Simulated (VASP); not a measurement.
Input of a VASP 6.6.1 run:

File INCAR:

```
PREC = Accurate
ENCUT = 520
EDIFF = 1E-6
ISMEAR = -1
SIGMA = 0.02
LREAL = F
LASPH = T
NELM = 120
ALGO = Normal
ISIF = 2
LWAVE = F
LCHARG = F
GGA = PS
NBANDS = 42
GGA_COMPAT = F
```

File KPOINTS:

```
regular mesh
0
Gamma
  1 1 1
```

Contents of POSCAR:

```
SiH6O
1.0
    6.9062330000      0.0000000000      0.0000000000
    0.0000000000      6.9062330000      0.0000000000
    0.0000000000      0.0000000000      6.9062330000
Si H O
3 18 3
Direct
    0.5937969368      0.7104162284      0.0233557136
    0.1809380019      0.9500837866      1.0264206261
    0.4061693256      0.1861796438      0.3918199690
    0.5765082064      0.6013698061      0.1909144971
    0.8090662449      0.6981953838      0.0143927956
    0.4100064391      0.6285771129     -0.0810137741
    0.5726855726      0.9250773902      0.0178679173
    0.0005502276      1.0301708616      1.1134434648
    0.2999030007      0.8191875368      1.1578526239
    0.1688619541      0.8753397112      0.8161033663
    0.3579085733      1.1061746686      0.9918142061
    0.4167974061      0.0093683489      0.5294058280
    0.4012027975      0.3582416058      0.5309841125
    0.5979236438      0.2002973256      0.2486304763
    0.2695536047      0.1944764968      0.2601418168
    0.9616964849      0.6947637011      0.4020570983
    0.9514738353      0.7777611905      0.6248268774
    1.0173563504      0.1759569942      0.6760704425
    0.9192131224      0.0321883145      0.5102202605
    0.1085251540      0.4922944245      0.2735934336
    0.0184615839      0.4085439921      0.4714436944
    0.8754555486      0.7668435166      0.5022274806
    0.9284511542      0.1697741736      0.5749588813
   -0.0013321300      0.4875161322      0.3480623952
```

Potentials or basis: VASP PAW PBE potentials, release 64 (Si, H, O).

The run is started by

```console
$ cat potpaw_PBE.64/Si/POTCAR potpaw_PBE.64/H/POTCAR potpaw_PBE.64/O/POTCAR > POTCAR
$ mpirun -np 1 vasp_gam > vasp.out
```

Predict the pressure.

0.6 GPa.

What does it give for the largest force?

6.115 eV/Å.

Stress tensor (GPa, compression positive):
```
 0.58 -2.63  1.13
-2.63 -0.04  0.15
 1.13  0.15  1.30
```

Caveat: the k points lie up to 0.91 Å⁻¹ apart, too coarse for converged energies, forces and pressures; the PAW data sets were made with another functional, which shifts forces and pressure a little.

The PBEsol single point behind this (24 atoms in its input) took 36 s on one MPI rank of Intel Xeon 8481C. The host was shared with other jobs, which can slow a run.
